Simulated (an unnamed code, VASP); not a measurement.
## ZnS in VASP and in the unnamed code

File INCAR:

```
SYSTEM = ZnS
PREC = Accurate
ENCUT = 520
EDIFF = 1E-6
ISMEAR = 0
SIGMA = 0.01
LREAL = .FALSE.
LASPH = .TRUE.
NELM = 80
ALGO = Normal
ISIF = 2
LWAVE = .FALSE.
LCHARG = .TRUE.
GGA = PE
LELF = .TRUE.
LVHAR = .TRUE.
NBANDS = 66
```

Contents of KPOINTS:

```
regular mesh
0
G
  2 2 2
  0 0 0
```

POSCAR

```
ZnS
1.0
    0.0000000000      0.0000000000     -6.3046430411
   -5.7661004008     -3.3290596185      0.0000000000
    0.0000000001      6.6581192371      0.0000000000
Zn S
6 6
Direct
    0.9997333264      0.6666666667      0.6666666667
    0.9997333264      1.0000000000      0.3333333333
    0.9997333264      0.3333333333      1.0000000000
    0.4997333264      0.3333333333      0.3333333333
    0.4997333264      0.6666666667      1.0000000000
    0.4997333264      1.0000000000      0.6666666667
    0.6252666736      0.6666666667      0.6666666667
    0.6252666736      1.0000000000      0.3333333333
    0.6252666736      0.3333333333      1.0000000000
    0.1252666736      0.3333333333      0.3333333333
    0.1252666736      0.6666666667      1.0000000000
    0.1252666736      1.0000000000      0.6666666667
```

Input for the unnamed code:

```yaml
crystal:
  lattice:
    - [0.0, 0.0, -6.3046430411]
    - [-5.7661004008, -3.3290596185, 0.0]
    - [1.0e-10, 6.6581192371, 0.0]
  atoms:
    - { symbol: Zn, position: [0.9997333264, 0.6666666667, 0.6666666667] }
    - { symbol: Zn, position: [0.9997333264, 1.0, 0.3333333333] }
    - { symbol: Zn, position: [0.9997333264, 0.3333333333, 1.0] }
    - { symbol: Zn, position: [0.4997333264, 0.3333333333, 0.3333333333] }
    - { symbol: Zn, position: [0.4997333264, 0.6666666667, 1.0] }
    - { symbol: Zn, position: [0.4997333264, 1.0, 0.6666666667] }
    - { symbol: S, position: [0.6252666736, 0.6666666667, 0.6666666667] }
    - { symbol: S, position: [0.6252666736, 1.0, 0.3333333333] }
    - { symbol: S, position: [0.6252666736, 0.3333333333, 1.0] }
    - { symbol: S, position: [0.1252666736, 0.3333333333, 0.3333333333] }
    - { symbol: S, position: [0.1252666736, 0.6666666667, 1.0] }
    - { symbol: S, position: [0.1252666736, 1.0, 0.6666666667] }
basis:
  ecutwfc: 420
  xc_grid: 2
kpoints:
  mp_grid: { grid: [2, 2, 2], shift: [0.0, 0.0, 0.0] }
hamiltonian:
  xc: pbe
scf:
  occupations: { method: gaussian, width: 0.01 }
output:
  forces: true
  stress: true
  eigenvalues: true
  write_density: true
  write_potential: true
  elf: true
  volumetric_format: npy
```

Alike in both runs: task single point; functional PBE; k mesh 2 × 2 × 2; occupations gaussian, width 0.01 eV; no spin polarisation.

|  | VASP | unnamed code |
| --- | --- | --- |
| version | VASP 6.6.1 | unnamed code |
| potentials or method | VASP PAW PBE potentials, release 64 (Zn, S) | scalar-relativistic, plane waves, PAW |
| plane-wave cutoff (eV) | 520 | 420 |
| valence electrons in the cell | 108 | 108 |

|  | VASP | unnamed code | unnamed code less VASP |
| --- | --- | --- | --- |
| gap on the k mesh at the Fermi level (eV) | 2.08 | 2.08 | -0.004 |
| least direct gap on the mesh (eV) | 2.08 | 2.08 | -0.004 |
| pressure (GPa) | 0.1 | 0.0 | -0.15 |
| traceless stress, the component that is largest in VASP (GPa) | -0.07 | -0.08 | -0.005 |

The k mesh is coarse, so the values compare programs but aren't converged.

Run times:

|  | VASP | unnamed code |
| --- | --- | --- |
| wall time | not given | 1.6 s |
| run on | 1 core | 4 threads |
| processor | Intel Xeon 6975P-C (Granite Rapids) | Arm Neoverse V1 |
| launch command | `mpirun -np 1 vasp_std > vasp.out` | `dft run input.yaml --threads 4 --pin off --max-ram 8192MiB --backend cpu --events-out ev --progress --plain --runs-dir out` |

Each time is that of a single run on a host shared with other jobs, which can slow it. A run may also have computed things that aren't shown. The unnamed code was a development build. These times show the scale of the cost.
